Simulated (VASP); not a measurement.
# LaSiO (P4/nmm) in VASP: further runs, part 2 of 2

VASP 6.6.1.

**5. Relaxation of cell and atoms, PBE**

INCAR reads:

```
  ALGO = Normal
  EDIFF = 1E-6
  EDIFFG = -0.04
  ENCUT = 600
  GGA = PE
  IBRION = 2
  ISIF = 3
  ISMEAR = 0
  LASPH = T
  LCHARG = F
  LREAL = F
  LWAVE = F
  NELM = 60
  NSW = 90
  PREC = Accurate
  SIGMA = 0.1
```

KPOINTS reads:

```
k-points
0
Gamma
  4 4 4
```

POSCAR reads:

```
LaSiO
1.0
    4.1518195900      0.0000000000      0.0000000000
    0.0000000000      4.1518195900      0.0000000000
    0.0000000000      0.0000000000      6.5525723900
La Si O
2 2 2
Direct
    0.0000000000      0.0000000000      0.0000000000
    0.5000000000      0.5000000000      0.0000000000
    0.5000000000      0.0000000000      0.6790000200
    0.0000000000      0.5000000000      0.3209999800
    0.5000000000      0.0000000000      0.1750000000
    0.0000000000      0.5000000000      0.8250000000
```

Potentials or basis: VASP PAW PBE potentials, release 64 (La, Si, O).

Launch:

```console
cat potpaw_PBE.64/La/POTCAR potpaw_PBE.64/Si/POTCAR potpaw_PBE.64/O/POTCAR > POTCAR
mpirun -np 1 vasp_std > vasp.out
```

OUTCAR:

```text
EDIFF = 1E-6
   EDIFFG = -0.04
   ENCUT = 600
   GGA = PE
   IBRION = 2
   ISIF = 3
   ISMEAR = 0
   LASPH = T
   LREAL = F
   NELM = 60
   NSW = 90
   PREC = Accurate

 ion  position               nearest neighbor table
   1  0.000  0.000  0.000-   5 2.37   6 2.37   6 2.37   5 2.37   2 2.94   2 2.94   2 2.94   2 2.94
                             3 2.96   3 2.96   4 2.96   4 2.96
   2  0.500  0.500  0.000-   5 2.37   6 2.37   5 2.37   6 2.37   1 2.94   1 2.94   1 2.94   1 2.94
                             3 2.96   4 2.96   3 2.96   4 2.96
   3  0.500  0.000  0.679-   1 2.96   2 2.96   2 2.96   1 2.96
   4  0.000  0.500  0.321-   1 2.96   2 2.96   1 2.96   2 2.96
   5  0.500  0.000  0.175-   1 2.37   2 2.37   2 2.37   1 2.37
   6  0.000  0.500  0.825-   1 2.37   2 2.37   1 2.37   2 2.37

  LATTYP: Found a simple tetragonal cell.
 ALAT       =     4.1518195900
 C/A-ratio  =     1.5782411176

[... 193 lines left out ...]
  Total       15.8942540     15.8942540      7.6856124      0.0000000      0.0000000      0.0000000
  in kB      225.4560825    225.4560825    109.0185203      0.0000000      0.0000000      0.0000000
  external PRESSURE =     186.6435618 kB  Pullay stress =       0.0000000 kB
[... 1126 lines left out ...]
     24      12.1166      0.00000
     25      12.2263      0.00000

[... ionic steps 4 to 27 ...]

--------------------------------------- Ionic step       28  -------------------------------------------

 number of electron      42.0000004 magnetization

------------------------ aborting loop because EDIFF is reached ----------------------------------------
[... 75 lines left out ...]
--------------------------------------- Ionic step       30  -------------------------------------------

 number of electron      42.0000005 magnetization

 Free energy of the ion-electron system (eV)
  ---------------------------------------------------
  ext. energy  EPLUGINS =         0.00000000
  ---------------------------------------------------
  free energy    TOTEN  =       -40.39220959 eV

  energy without entropy =      -40.37523578  energy(sigma->0) =      -40.38372268

 E-fermi :   8.8500     XC(G=0): -10.4147

 val. band max:        8.8292744426   @ k =   0.5000   0.2500   0.5000
 cond. band min:       8.8803214883   @ k =   0.0000   0.0000   0.0000
 fundamental gap:      0.0510470457
 Fermi energy:         8.8500238727
[... 535 lines left out ...]
  FREE ENERGIE OF THE ION-ELECTRON SYSTEM (eV)
  ---------------------------------------------------
  free  energy   TOTEN  =       -40.3922095863 eV

  energy  without entropy=      -40.3752357794  energy(sigma->0) =      -40.38372268

 reached required accuracy - stopping structural energy minimisation
```

OSZICAR:

```text
N       E                     dE             d eps       ncg     rms          rms(c)
DAV:   1     0.511038519983E+03    0.51104E+03   -0.17877E+04   900   0.264E+03
DAV:   2     0.959711116277E+02   -0.41507E+03   -0.40885E+03  1356   0.391E+02
DAV:   3    -0.190757387605E+02   -0.11505E+03   -0.11427E+03  1596   0.229E+02
DAV:   4    -0.383864689022E+02   -0.19311E+02   -0.19180E+02  1670   0.939E+01
[... 379 lines left out ...]
DAV:   5    -0.403922246069E+02    0.56961E-04   -0.91693E-04  1524   0.252E-01    0.348E-02
DAV:   6    -0.403922124344E+02    0.12173E-04   -0.12228E-04  1513   0.940E-02    0.154E-02
DAV:   7    -0.403922117888E+02    0.64563E-06   -0.69197E-05  1450   0.570E-02    0.985E-03
DAV:   8    -0.403922097430E+02    0.20457E-05   -0.10216E-05  1330   0.280E-02    0.312E-03
DAV:   9    -0.403922095863E+02    0.15675E-06   -0.20053E-06   734   0.136E-02
  30 F= -.40392210E+02 E0= -.40383723E+02  d E =-.262714E-02
```

CONTCAR:

```text
LaSiO
   1.00000000000000
     4.9909020255356085    0.0000000000000000    0.0000000000000000
     0.0000000000000000    4.9909020255356085    0.0000000000000000
     0.0000000000000000    0.0000000000000000    4.5029352918331300
  La              Si              O
     2     2     2
Direct
     0.0000000000000000    0.0000000000000000    1.0000000000000000
     0.5000000000000000    0.5000000000000000    1.0000000000000000
     0.5000000000000000    0.0000000000000000    0.4802506431644714
     0.0000000000000000    0.5000000000000000    0.5197493568355285
     0.5000000000000000    0.0000000000000000    0.8676585311176811
     0.0000000000000000    0.5000000000000000    0.1323414688823189

  0.00000000E+00  0.00000000E+00  0.00000000E+00
  0.00000000E+00  0.00000000E+00  0.00000000E+00
  0.00000000E+00  0.00000000E+00  0.00000000E+00
  0.00000000E+00  0.00000000E+00  0.00000000E+00
  0.00000000E+00  0.00000000E+00  0.00000000E+00
  0.00000000E+00  0.00000000E+00  0.00000000E+00
```

Run time: 19 min. Hardware: 1 thread of AMD EPYC 9R45 (Zen 5), shared host; peak memory 0.29 GiB.

Results:

```yaml
Free_energy: -40.3922 eV
Relaxed_volume: 18.69 Å³/atom
Relaxed_cell: a = 4.991 Å, b = 4.991 Å, c = 4.503 Å, α = 90.00°, β = 90.00°, γ = 90.00°
Space_group_after_relaxing_to_0.1_Å: P4/nmm (No. 129)
Energy_gained_by_relaxing: 1425.5 meV/atom
Ionic_steps: 30
Pressure_after_relaxing: 0.0 GPa
Largest_force_after_relaxing: 0.003 eV/Å
Band_gap_on_the_k_mesh: zero (bands 21 and 22 overlap by 2.03 eV)
```

Forces on the atoms (eV/Å):
```
La   0.000  0.000  0.000
La   0.000  0.000  0.000
Si   0.000  0.000 -0.003
Si   0.000  0.000  0.003
O    0.000  0.000  0.003
O    0.000  0.000 -0.003
```

Step by step:
| step | energy change (eV) | largest force (eV/Å) | pressure (GPa) | volume (Å³) |
| --- | --- | --- | --- | --- |
| 1 | 0.0000 | 3.6799 | 18.66 | 112.95 |
| 2 | -1.9069 | 2.6114 | -6.91 | 152.54 |
| 3 | -2.0395 | 2.3742 | -3.47 | 142.35 |
| 4 | -3.0871 | 1.9675 | -3.47 | 140.66 |
| 5 | -5.3903 | 0.9890 | -3.03 | 134.34 |
| 6 | -7.5528 | 0.2481 | -3.55 | 115.53 |
| 7 | -7.5882 | 1.0714 | -0.50 | 109.48 |
| 8 | -7.6439 | 0.4626 | -2.93 | 113.61 |
| 9 | -7.6616 | 0.5828 | -2.60 | 112.77 |
| 10 | -7.5618 | 0.7265 | 10.97 | 99.32 |
| 11 | -7.7405 | 0.7705 | 2.18 | 106.87 |
| 12 | -7.8766 | 0.6648 | 3.18 | 105.42 |
| 13 | -7.8881 | 0.4463 | 4.10 | 104.86 |
| 14 | -7.9683 | 0.2611 | 2.09 | 108.16 |
| 15 | -7.9683 | 0.2754 | 2.06 | 108.21 |
| 16 | -8.1048 | 0.4765 | -0.73 | 111.66 |
| 17 | -8.1520 | 0.8167 | -3.84 | 116.07 |
| 18 | -8.2391 | 0.7752 | -2.65 | 115.32 |
| 19 | -8.2630 | 0.7010 | -1.72 | 114.74 |
| 20 | -8.3024 | 0.4820 | -0.13 | 112.95 |
| 21 | -8.3097 | 0.7027 | 1.07 | 111.78 |
| 22 | -8.3442 | 0.5846 | 0.97 | 111.63 |
| 23 | -8.4206 | 0.3757 | 0.93 | 111.17 |
| 24 | -8.4004 | 0.7305 | 1.01 | 110.25 |
| 25 | -8.4442 | 0.4020 | 0.83 | 110.81 |
| 26 | -8.5008 | 0.4457 | -0.41 | 112.10 |
| 27 | -8.5217 | 0.4783 | -1.33 | 113.16 |
| 28 | -8.5449 | 0.3057 | 1.12 | 111.28 |
| 29 | -8.5506 | 0.0504 | 0.35 | 111.84 |
| 30 | -8.5532 | 0.0033 | 0.04 | 112.16 |

Final structure:
```yaml
crystal:
  lattice:
    - [4.99090, 0.00000, 0.00000]
    - [0.00000, 4.99090, 0.00000]
    - [0.00000, 0.00000, 4.50294]
  atoms:
    - { symbol: La, position: [0.00000, 0.00000, 0.00000] }
    - { symbol: La, position: [0.50000, 0.50000, 0.00000] }
    - { symbol: Si, position: [0.50000, 0.00000, 0.48025] }
    - { symbol: Si, position: [0.00000, 0.50000, 0.51975] }
    - { symbol: O, position: [0.50000, 0.00000, 0.86766] }
    - { symbol: O, position: [0.00000, 0.50000, 0.13234] }
```

Caveat: the k points lie up to 0.35 Å⁻¹ apart in the final cell, too coarse for converged energies and pressures of a metal; a cell axis changed by over 15 % at a fixed basis, so the end point is rough; spin-orbit coupling is left out, which moves the levels of the heavy elements.

**6. Relaxation of cell and atoms, PBE**

INCAR reads:

```
SYSTEM = LaSiO
  PREC = Accurate
  ENCUT = 600
  EDIFF = 1E-6
  ISMEAR = 0
  SIGMA = 0.1
  LREAL = .False.
  LASPH = .True.
  NELM = 60
  ALGO = Normal
  ISIF = 3
  LWAVE = .False.
  LCHARG = .False.
  GGA = PE
  IBRION = 2
  NSW = 100
  EDIFFG = -0.01
```

KPOINTS reads:

```
Automatic mesh
0
Gamma
  8 8 8
  0 0 0
```

POSCAR reads:

```
LaSiO
1.0
    5.0197153244      0.0000000000      0.0000000000
    0.0000000000      5.0197153244      0.0000000000
    0.0000000000      0.0000000000      4.4831506895
La Si O
2 2 2
Direct
    0.0000000000      0.0000000000      0.0000000000
    0.5000000000      0.5000000000      0.0000000000
    0.5000000000      0.0000000000      0.5185157147
    0.0000000000      0.5000000000      0.4814842853
    0.5000000000      0.0000000000      0.1301477660
    0.0000000000      0.5000000000      0.8698522340
```

Potentials or basis: VASP PAW PBE potentials, release 64 (La, Si, O).

Launch:

```console
cat potpaw_PBE.64/La/POTCAR potpaw_PBE.64/Si/POTCAR potpaw_PBE.64/O/POTCAR > POTCAR
mpirun -np 1 vasp_std > vasp.out
```

Wall time 7 min (1 thread of AMD EPYC 9R45 (Zen 5), shared host); peak memory 0.41 GiB.

Results (log left out):

```
Free energy                           : -40.4223 eV
Relaxed volume                        : 18.77 Å³/atom
Relaxed cell                          : a = 5.010 Å, b = 5.010 Å, c = 4.486 Å, α = 90.00°, β = 90.00°, γ = 90.00°
Space group after relaxing (to 0.1 Å) : P4/nmm (No. 129)
Energy gained by relaxing             : 0.1 meV/atom
Ionic steps                           : 5
Pressure after relaxing               : 0.0 GPa
Largest force after relaxing          : 0.010 eV/Å
Band gap on the k mesh                : zero (bands 21 and 22 overlap by 2.06 eV)
```

Forces in eV/Å, atoms in the order of the input:
```
La   0.000  0.000  0.000
La   0.000  0.000  0.000
Si   0.000  0.000 -0.004
Si   0.000  0.000  0.004
O    0.000  0.000  0.010
O    0.000  0.000 -0.010
```

The path:
```csv
step,energy change (eV),largest force (eV/Å),pressure (GPa),volume (Å³)
1,0.0000,0.0620,-0.16,112.96
2,-0.0005,0.0578,-0.06,112.65
3,-0.0007,0.0217,-0.10,112.75
4,-0.0007,0.0078,0.10,112.53
5,-0.0007,0.0097,0.03,112.63
```

Final structure:
```
CELL_PARAMETERS angstrom
5.01042 0.00000 0.00000
0.00000 5.01042 0.00000
0.00000 0.00000 4.48635
ATOMIC_POSITIONS crystal
La 0.00000 0.00000 0.00000
La 0.50000 0.50000 0.00000
Si 0.50000 0.00000 0.51890
Si 0.00000 0.50000 0.48110
O 0.50000 0.00000 0.12980
O 0.00000 0.50000 0.87020
```

Levels at points of the mesh, in eV from the Fermi level:
| k point | band 17 | band 18 | band 19 | band 20 | band 21 | band 22 | band 23 | band 24 | band 25 |
| --- | --- | --- | --- | --- | --- | --- | --- | --- | --- |
| (0.00, 0.00, 0.00) | -5.03 | -4.70 | -1.26 | -1.13 | -1.13 | 0.10 | 0.46 | 0.46 | 1.34 |
| (0.50, 0.00, 0.00) | -5.29 | -5.29 | -1.04 | -1.04 | -0.58 | -0.58 | 1.20 | 1.20 | 1.45 |
| (0.50, 0.50, 0.00) | -5.48 | -5.48 | -2.80 | -2.80 | 1.32 | 1.32 | 1.38 | 1.38 | 1.47 |
| (0.00, 0.00, 0.50) | -3.62 | -2.68 | -2.09 | -2.09 | -0.91 | 0.90 | 0.90 | 0.93 | 1.29 |
| (0.50, 0.00, 0.50) | -3.47 | -3.47 | -1.36 | -1.36 | -0.38 | -0.38 | 1.21 | 1.21 | 1.52 |
| (0.50, 0.50, 0.50) | -3.49 | -3.49 | -2.14 | -2.14 | 0.61 | 0.61 | 1.59 | 1.59 | 1.69 |

Caveat: spin-orbit coupling is left out, which moves the levels of the heavy elements.

**7. Overview**

| task | cell | k mesh | cutoff (eV) | gap on the mesh (eV) | pressure (GPa) | relaxed volume (Å³/atom) | largest force (eV/Å) |
| --- | --- | --- | --- | --- | --- | --- | --- |
| single point | a = 4.152, b = 4.152, c = 6.553 Å, 6 atoms, atomic positions A | 4 × 4 × 4 | 520 | none | 18.7 | - | 3.68 |
| single point | a = 5.020, b = 5.020, c = 4.483 Å, 6 atoms, atomic positions B | 4 × 4 × 4 | 520 | none | -0.2 | - | 0.06 |
| single point | a = 5.016, b = 5.016, c = 4.489 Å, 6 atoms, atomic positions C | 8 × 8 × 8 | 520 | none | -0.1 | - | 0.07 |
| relaxation of cell and atoms | relaxed from a = 4.152, b = 4.152, c = 6.553 Å, 6 atoms, atomic positions A | 4 × 4 × 4 | 600 | none | 0.0 | 18.69 | - |
| relaxation of cell and atoms | relaxed from a = 5.020, b = 5.020, c = 4.483 Å, 6 atoms, atomic positions B | 8 × 8 × 8 | 600 | none | 0.0 | 18.77 | 0.01 |

Alike in all rows: level PBE; potentials or basis VASP PAW PBE potentials, release 64 (La, Si, O); no spin polarisation; smearing gaussian 0.1 eV.

Caveats: some runs use coarse meshes; spin-orbit coupling is left out, which moves the levels of the heavy elements; forces of over 1 eV/Å act on the atoms, so gaps and moduli don't describe the material at rest (at least some runs); a cell axis changed by over 15 % at a fixed basis, so the end point is rough (at least some runs).

Total energies depend on the potentials used, so only differences within one code and one set of settings carry meaning.

The gap in the log of VASP goes by the Fermi energy; the results here count the filled bands.